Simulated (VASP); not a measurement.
# Ga2PdS2 (Amm2) in VASP: a series of runs

Runs on Ga2PdS2. Level: PBE. Tasks: single point.

Everything below comes from runs of VASP 6.6.1. Logs are shortened: lines on timing, memory, paths and dates and some standing lists are left out, and cuts for length are marked.

## Step 1: The cell of the first run

The structure is orthorhombic, space group Amm2 (No. 38). The conventional cell has a = 4.234 Å, b = 6.995 Å, c = 7.348 Å, α = 90.00°, β = 90.00°, γ = 90.00°. Ga (site symmetry m) has 4 S at 2.37 to 2.96 Å and 2 Pd at 2.55 to 2.64 Å and 1 Ga at 2.74 Å within 3.1 Å. Within 3.3 Å of Pd (site symmetry mm2) lie 3 S at 2.46 to 2.73 Å and 4 Ga at 2.55 to 2.64 Å. S (site symmetry mm2) has 4 Ga at 2.58 Å and 2 Pd at 2.73 Å within 3.4 Å. Within 3.1 Å of S (site symmetry mm2) lie 4 Ga at 2.37 to 2.96 Å and 1 Pd at 2.46 Å.

The cell was generated, and may not be a known phase.

## Step 2: Single point, PBE

File INCAR:

```
PREC = Accurate
ENCUT = 500
EDIFF = 1E-6
ISMEAR = 0
SIGMA = 0.1
LREAL = F
LASPH = T
NELM = 120
ALGO = Normal
ISIF = 2
LWAVE = F
LCHARG = F
GGA = PE
NBANDS = 32
GGA_COMPAT = F
```

File KPOINTS:

```
regular mesh
0
Gamma
  4 4 4
```

File POSCAR:

```
Ga2PdS2
1.0
    4.2339812589      0.0000000000      0.0000000000
    0.0000000000      3.4974124394      3.6741362711
    0.0000000000     -3.4974124394      3.6741362711
Ga Pd S
2 1 2
Direct
    0.0000000000      0.5063816957      0.8978668798
    0.0000000000      0.8978668798      0.5063816957
    0.0000000000      0.3942089803      0.3942089803
    0.5000000000      0.6285458261      0.6285458261
    0.0000000000      0.0589701082      0.0589701082
```

Potentials or basis: VASP PAW PBE potentials, release 64 (Ga_d, Pd, S).

On the command line:

```console
$ cat potpaw_PBE.64/Ga_d/POTCAR potpaw_PBE.64/Pd/POTCAR potpaw_PBE.64/S/POTCAR > POTCAR
$ mpirun -np 1 vasp_std > vasp.out
```

OUTCAR:

```text
PREC = Accurate
   ENCUT = 500
   EDIFF = 1E-6
   ISMEAR = 0
   LREAL = F
   LASPH = T
   NELM = 120
   ISIF = 2
   GGA = PE

 ion  position               nearest neighbor table
   1  0.000  0.506  0.898-   5 2.37   3 2.55   4 2.58   4 2.58   3 2.64   2 2.74
   2  0.000  0.898  0.506-   5 2.37   3 2.55   4 2.58   4 2.58   3 2.64   1 2.74
   3  0.000  0.394  0.394-   5 2.46   2 2.55   1 2.55   1 2.64   2 2.64   4 2.73   4 2.73
   4  0.500  0.629  0.629-   1 2.58   2 2.58   1 2.58   2 2.58   3 2.73   3 2.73
   5  0.000  0.059  0.059-   1 2.37   2 2.37   3 2.46

  LATTYP: Found a base centered orthorhombic cell.
 ALAT       =     6.9948248788
 B/A-ratio  =     1.0505298802
 C/A-ratio  =     0.6053019671

  Lattice vectors:

 A1 = (   0.0000000000,   3.4974124394,  -3.6741362711)
 A2 = (   0.0000000000,   3.4974124394,   3.6741362711)
 A3 = (   4.2339812589,   0.0000000000,   0.0000000000)

Analysis of symmetry for initial positions (statically):
=====================================================================
 Subroutine PRICEL returns:
 Original cell was already a primitive cell.

 Routine SETGRP: Setting up the symmetry group for a
 base centered orthorhombic supercell.

 Subroutine GETGRP returns: Found  4 space group operations
 (whereof  4 operations were pure point group operations)
 out of a pool of  8 trial point group operations.

The static configuration has the point symmetry C_2v.

Analysis of symmetry for dynamics (positions and initial velocities):
=====================================================================
 Subroutine PRICEL returns:
 Original cell was already a primitive cell.

 Routine SETGRP: Setting up the symmetry group for a
 base centered orthorhombic supercell.

 Subroutine GETGRP returns: Found  4 space group operations
 (whereof  4 operations were pure point group operations)
 out of a pool of  8 trial point group operations.

The dynamic configuration has the point symmetry C_2v.

 Subroutine INISYM returns: Found  4 space group operations
 (whereof  4 operations are pure point group operations),
 and found     1 'primitive' translations

----------------------------------------------------------------------------------------

                                     Primitive cell

  volume of cell :     108.8131

  direct lattice vectors                    reciprocal lattice vectors
     4.233981259  0.000000000  0.000000000     0.236184324  0.000000000  0.000000000
     0.000000000  3.497412439  3.674136271     0.000000000  0.142962836  0.136086406
     0.000000000 -3.497412439  3.674136271     0.000000000 -0.142962836  0.136086406

  length of vectors
     4.233981259  5.072590178  5.072590178     0.236184324  0.197377512  0.197377512

  position of ions in fractional coordinates (direct lattice)
     0.000000000  0.506381696  0.897866880
     0.000000000  0.897866880  0.506381696
     0.000000000  0.394208980  0.394208980
     0.500000000  0.628545826  0.628545826
     0.000000000  0.058970108  0.058970108

  ion indices of the primitive-cell ions
   primitive index   ion index
                 1           1
                 2           2
                 3           3
                 4           4
                 5           5

----------------------------------------------------------------------------------------

 KPOINTS: regular mesh

Automatic generation of k-mesh.
 Grid dimensions read from file:
 generate k-points for:    4    4    4

 Generating k-lattice:

  Cartesian coordinates                     Fractional coordinates (reciprocal lattice)
     0.059046081  0.000000000  0.000000000     0.250000000  0.000000000  0.000000000
     0.000000000  0.035740709  0.034021601     0.000000000  0.250000000  0.000000000
     0.000000000 -0.035740709  0.034021601     0.000000000  0.000000000  0.250000000

  Length of vectors
     0.059046081  0.049344378  0.049344378

  Shift w.r.t. Gamma in fractional coordinates (k-lattice)
     0.000000000  0.000000000  0.000000000

 Subroutine IBZKPT returns following result:
 ===========================================

 Found     21 irreducible k-points:

 Following reciprocal coordinates:
            Coordinates               Weight
  0.000000  0.000000  0.000000      1.000000
  0.250000  0.000000  0.000000      2.000000
  0.500000  0.000000  0.000000      1.000000
  0.000000  0.250000  0.000000      4.000000
  0.250000  0.250000  0.000000      8.000000
  0.500000  0.250000  0.000000      4.000000
[... 13 lines left out ...]
  0.250000  0.500000  0.500000      2.000000
  0.500000  0.500000  0.500000      1.000000
   k-points           NKPTS =     21   k-points in BZ     NKDIM =     21   number of bands    NBANDS=     32
   number of dos      NEDOS =    301   number of ions     NIONS =      5
   total plane-waves  NPLWV =  51200
   dimension x,y,z NGX =    32 NGY =   40 NGZ =   40
   dimension x,y,z NGXF=    64 NGYF=   80 NGZF=   80
   ions per type =               2   1   2
   NGX,Y,Z   is equivalent  to a cutoff of  12.56, 13.11, 13.11 a.u.
   NGXF,Y,Z  is equivalent  to a cutoff of  25.13, 26.22, 26.22 a.u.
 SYSTEM =  unknown system
   PREC   = accura    normal or accurate (medium, high low for compatibility)
   ISTART =      0    job   : 0-new  1-cont  2-samecut
   ICHARG =      2    charge: 1-file 2-atom 10-const
   ISPIN  =      1    spin polarized calculation?
   LNONCOLLINEAR =      F non collinear calculations
   LSORBIT =      F    spin-orbit coupling
   LASPH  =      T    aspherical Exc in radial PAW
   ENCUT  =  500.0 eV  36.75 Ry    6.06 a.u.   7.72  9.25  9.25*2*pi/ulx,y,z
   NELM   =    120;   NELMIN=  2; NELMDL= -5     # of ELM steps
   EDIFF  = 0.1E-05   stopping-criterion for ELM
   LREAL  =      F    real-space projection
   EDIFFG = 0.1E-04   stopping-criterion for IOM
   NSW    =      0    number of steps for IOM
   IBRION =     -1    ionic relax: 0-MD 1-quasi-New 2-CG
   NFREE  =      0    steps in history (QN), initial steepest desc. (CG)
   ISIF   =      2    stress and relaxation
   ISYM   =      2    0-nonsym 1-usesym 2-fastsym
   POTIM  = 0.5000    time-step for ionic-motion
   TEBEG  =    0.0;   TEEND  =   0.0 temperature during run
   PSTRESS=    0.0 pullay stress
   NELECT =      48.0000    total number of electrons
   NUPDOWN=      -1.0000    fix difference up-down
   EMIN   =  10.00;   EMAX   =-10.00  energy-range for DOS
   EFERMI =   0.00;   METHOD = LEGACY
   ISMEAR =     0;   SIGMA  =   0.10  broadening in eV -4-tet -1-fermi 0-gaus
   EFERMI_NEDOS =   21; number of points for ismear=-14 and -15
   IALGO  =     38    algorithm
   IMIX   =      4    mixing-type and parameters
     AMIX     =   0.40;   BMIX     =  1.00
     AMIX_MAG =   1.60;   BMIX_MAG =  1.00
  volume/ion in A,a.u.               =      21.76       146.86
  Fermi-wavevector in a.u.,A,eV,Ry     =   1.246221  2.355015 21.130740  1.553066
  Thomas-Fermi vector in A             =   2.380408
   LORBIT       =      0    0 simple, 1 ext, 2 COOP (PROOUT), +10 PAW based schemes
   GGA     = PE    functional components
   LHFCALC =     F    Hartree Fock is set to
   AEXX    =    0.0000 exact exchange contribution
   IVDW    =     0    specifies the selected vdW correction
   LEPSILON=     F    determine dielectric tensor
   LRPA    =     F    only Hartree local field effects (RPA)
 non-spin polarized calculation
 Gauss-broadening in eV      SIGMA  =   0.10
  energy-cutoff  :      500.00
  volume of cell :      108.81
 maximum number of plane-waves:      2777
 NGX is ok and might be reduce to    32

 number of electron      47.9999991 magnetization

 Free energy of the ion-electron system (eV)
  ---------------------------------------------------
  ext. energy  EPLUGINS =         0.00000000
  ---------------------------------------------------
  free energy    TOTEN  =       -19.87000794 eV

  energy without entropy =      -19.85737181  energy(sigma->0) =      -19.86368987

 E-fermi :   4.2625     XC(G=0):  -9.6494

 val. band max:        4.2133027550   @ k =   0.2500   0.5000   0.2500
 cond. band min:       4.2812761906   @ k =   0.5000   0.2500   0.2500
 fundamental gap:      0.0679734356
 Fermi energy:         4.2624558387

 k-point     1 :       0.0000    0.0000    0.0000
  band No.  band energies     occupation
      1     -11.0169      2.00000
      2     -10.8611      2.00000
      3     -10.7998      2.00000
      4     -10.7782      2.00000
      5     -10.7236      2.00000
      6     -10.6923      2.00000
[... 24 lines left out ...]
     31      10.6942      0.00000
     32      10.9598      0.00000

 k-point     2 :       0.2500    0.0000    0.0000
  band No.  band energies     occupation
      1     -11.0140      2.00000
      2     -10.9078      2.00000
      3     -10.8195      2.00000
      4     -10.7466      2.00000
      5     -10.7160      2.00000
      6     -10.6973      2.00000
[... 24 lines left out ...]
     31       9.6705      0.00000
     32      10.9257      0.00000

 k-point     3 :       0.5000    0.0000    0.0000
  band No.  band energies     occupation
      1     -11.0108      2.00000
      2     -10.9465      2.00000
      3     -10.8214      2.00000
      4     -10.7341      2.00000
      5     -10.7091      2.00000
      6     -10.7017      2.00000
[... 24 lines left out ...]
     31      10.4731      0.00000
     32      10.5700      0.00000

 k-point     4 :       0.0000    0.2500    0.0000
  band No.  band energies     occupation
      1     -10.9701      2.00000
      2     -10.8518      2.00000
      3     -10.7981      2.00000
      4     -10.7743      2.00000
      5     -10.7503      2.00000
      6     -10.6958      2.00000
[... 24 lines left out ...]
     31      10.5908      0.00000
     32      11.2042      0.00000

 k-point     5 :       0.2500    0.2500    0.0000
  band No.  band energies     occupation
      1     -10.9670      2.00000
      2     -10.9042      2.00000
      3     -10.8138      2.00000
      4     -10.7464      2.00000
      5     -10.7371      2.00000
      6     -10.7007      2.00000
[... 479 lines left out ...]
     31      11.1515      0.00000
     32      11.6501      0.00000

 k-point    19 :       0.0000    0.5000    0.5000
  band No.  band energies     occupation
      1     -10.9726      2.00000
      2     -10.8289      2.00000
      3     -10.7984      2.00000
      4     -10.7603      2.00000
      5     -10.7401      2.00000
      6     -10.7038      2.00000
[... 24 lines left out ...]
     31      10.3028      0.00000
     32      10.8493      0.00000

 k-point    20 :       0.2500    0.5000    0.5000
  band No.  band energies     occupation
      1     -10.9703      2.00000
      2     -10.9026      2.00000
      3     -10.7875      2.00000
      4     -10.7326      2.00000
      5     -10.7244      2.00000
      6     -10.7072      2.00000
[... 24 lines left out ...]
     31      11.0935      0.00000
     32      11.4185      0.00000

 k-point    21 :       0.5000    0.5000    0.5000
  band No.  band energies     occupation
      1     -10.9670      2.00000
      2     -10.9474      2.00000
      3     -10.7859      2.00000
      4     -10.7253      2.00000
      5     -10.7157      2.00000
      6     -10.6998      2.00000
[... 24 lines left out ...]
     31      10.7706      0.00000
     32      11.5732      0.00000

------------------------ aborting loop because EDIFF is reached ----------------------------------------

  FORCE on cell =-STRESS in cart. coord.  units (eV):
  Direction    XX          YY          ZZ          XY          YZ          ZX
  --------------------------------------------------------------------------------------
  -------------------------------------------------------------------------------------
  Total       -1.4394716      2.8896667     -0.5016677      0.0000000      0.0000000      0.0000000
  in kB      -21.1949619     42.5478179     -7.3866191      0.0000000      0.0000000      0.0000000
  external PRESSURE =       4.6554123 kB  Pullay stress =       0.0000000 kB

 VOLUME and BASIS-vectors are now :
 -----------------------------------------------------------------------------
  energy-cutoff  :      500.00
  volume of cell :      108.81
      direct lattice vectors                 reciprocal lattice vectors
     4.233981259  0.000000000  0.000000000     0.236184324  0.000000000  0.000000000
     0.000000000  3.497412439  3.674136271     0.000000000  0.142962836  0.136086406
     0.000000000 -3.497412439  3.674136271     0.000000000 -0.142962836  0.136086406

 POSITION                                       TOTAL-FORCE (eV/Angst)
 -----------------------------------------------------------------------------------
      0.00000     -1.36919      5.15940         0.000000     -0.530769      0.277970
      0.00000      1.36919      5.15940         0.000000      0.530769      0.277970
      0.00000      0.00000      2.89676         0.000000      0.000000      0.331518
      2.11699      0.00000      4.61873         0.000000      0.000000     -0.476995
      0.00000      0.00000      0.43333         0.000000      0.000000     -0.410463
 -----------------------------------------------------------------------------------
    total drift:                                0.000000     -0.000003      0.000226

  FREE ENERGIE OF THE ION-ELECTRON SYSTEM (eV)
  ---------------------------------------------------
  free  energy   TOTEN  =       -19.8700079401 eV

  energy  without entropy=      -19.8573718080  energy(sigma->0) =      -19.86368987
```

Wall time 58 s (1 thread of Intel Xeon 8481C, shared host); peak memory 0.25 GiB.

Results:

| Quantity | Value |
| --- | --- |
| Free energy | -19.8700 eV |
| Pressure | 0.5 GPa |
| Largest force | 0.599 eV/Å |
| Band gap on the k mesh | zero (bands 24 and 25 overlap by 1.06 eV) |

Forces on the atoms (eV/Å):
```
Ga   0.000 -0.531  0.278
Ga   0.000  0.531  0.278
Pd   0.000  0.000  0.332
S    0.000  0.000 -0.477
S    0.000  0.000 -0.410
```

Caveat: the k points lie up to 0.37 Å⁻¹ apart, too coarse for converged energies and pressures of a metal.

## Step 3: Single point, PBE

This run uses another cell than the first one, of 21.36 Å³/atom.

File INCAR:

```
SYSTEM = Ga2PdS2
  PREC = Accurate
  ENCUT = 500
  EDIFF = 1E-6
  ISMEAR = 0
  SIGMA = 0.1
  LREAL = .False.
  LASPH = .True.
  NELM = 120
  ALGO = Normal
  ISIF = 2
  LWAVE = .False.
  LCHARG = .False.
  GGA = PE
  NBANDS = 32
  GGA_COMPAT = .False.
```

File KPOINTS:

```
regular mesh
0
Gamma
  4 4 4
  0 0 0
```

File POSCAR:

```
Ga2PdS2
1.0
    4.2745952417      0.0000000000      0.0000000000
    0.0000000000      3.8367189484      3.2565224306
    0.0000000000     -3.8367189484      3.2565224306
Ga Pd S
2 1 2
Direct
    0.0000000000      0.5305149336      0.9308809383
    0.0000000000      0.9308809383      0.5305149336
    0.0000000000      0.4060051216      0.4060051216
    0.5000000000      0.5955240240      0.5955240240
    0.0000000000      0.0230484726      0.0230484726
```

Potentials or basis: VASP PAW PBE potentials, release 64 (Ga_d, Pd, S).

On the command line:

```console
$ cat potpaw_PBE.64/Ga_d/POTCAR potpaw_PBE.64/Pd/POTCAR potpaw_PBE.64/S/POTCAR > POTCAR
$ mpirun -np 1 vasp_std > vasp.out
```

It took 47 s on 1 thread of Intel Xeon 8481C, shared host; peak memory 0.25 GiB.

Results (log left out):

- Free energy: -20.1908 eV
- Pressure: 0.2 GPa
- Largest force: 0.015 eV/Å
- Band gap on the k mesh: zero (bands 24 and 25 overlap by 0.98 eV)

Forces in eV/Å, atoms in the order of the input:
```
Ga   0.000  0.004 -0.003
Ga   0.000 -0.004 -0.003
Pd   0.000  0.000  0.015
S    0.000  0.000 -0.008
S    0.000  0.000 -0.001
```

Stress tensor (GPa, compression positive):
```
0.05 0.00 0.00
0.00 0.34 0.00
0.00 0.00 0.10
```

Levels at points of the mesh, in eV from the Fermi level:
```csv
k point,band 20,band 21,band 22,band 23,band 24,band 25,band 26,band 27,band 28,band 29
"(0.00, 0.00, 0.00)",-2.73,-2.45,-2.42,-1.14,-0.10,0.01,2.87,3.21,3.93,4.85
"(0.50, 0.00, 0.00)",-2.97,-2.33,-1.99,-1.82,-0.87,0.67,0.80,2.64,3.65,5.32
"(0.00, 0.50, 0.00)",-2.44,-1.78,-1.25,-0.99,-0.93,0.57,1.78,3.42,3.84,3.90
"(0.50, 0.50, 0.00)",-3.06,-2.36,-2.01,-1.81,-1.05,1.50,1.92,2.12,3.74,4.56
"(0.00, 0.50, 0.50)",-2.41,-2.11,-1.68,-0.11,0.80,1.42,1.65,2.87,3.51,3.94
"(0.50, 0.50, 0.50)",-3.25,-2.91,-1.70,-1.63,0.63,1.59,3.05,3.48,3.97,4.28
```

Caveat: the k points lie up to 0.37 Å⁻¹ apart, too coarse for converged energies and pressures of a metal.

(Part 1 of 2 ends here.)

The gap in the log of VASP goes by the Fermi energy; the results here count the filled bands.